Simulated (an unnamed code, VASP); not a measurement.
**One calculation of Ti2Co, two programs**

```xyz
3
Lattice="0.0000 2.8957 2.8957 2.8957 0.0000 2.8957 2.8957 2.8957 0.0000" Properties=species:S:1:pos:R:3 pbc="T T T"
Ti    1.4478    1.4478    1.4478
Ti    4.3435    4.3435    4.3435
Co    0.0000    0.0000    0.0000
```

Alike in both runs: functional PBE; k mesh 6 × 6 × 6; occupations gaussian, width 0.1 eV; no spin polarisation.

The unnamed code relaxed the structure, and its values are those at the end. VASP's run is a single point on that final structure, the one shown.

```csv
,VASP,unnamed code
version,VASP 6.6.1,unnamed code
potentials or method,"VASP PAW PBE potentials, release 64 (Ti_sv, Co)","scalar-relativistic, plane waves, PAW"
plane-wave cutoff (eV),550,420
valence electrons in the cell,33,41
```

|  | VASP | unnamed code | unnamed code less VASP |
| --- | --- | --- | --- |
| gap on the k mesh at the Fermi level (eV) | none | none | - |
| pressure (GPa) | 0.0 | 0.4 | +0.36 |

A gap of «none» marks a metal or a gap that the smearing closes. VASP's potentials hold 33 valence electrons a cell and the unnamed code's 41, so a difference there can come from the potentials and not from the codes.

Cost of the runs:

- unnamed code: 5.9 s of wall time on 1 thread of an Intel Xeon 6975P-C (Granite Rapids), started by `dft run input.yaml --threads 1 --pin off --max-ram 2560MiB --backend cpu --events-out ev --progress --plain --runs-dir out`.

Each time is that of a single run on a host shared with other jobs, which can slow it. The unnamed code's time covers its whole relaxation, of 8 steps. The unnamed code was a development build. These times show the scale of the cost.
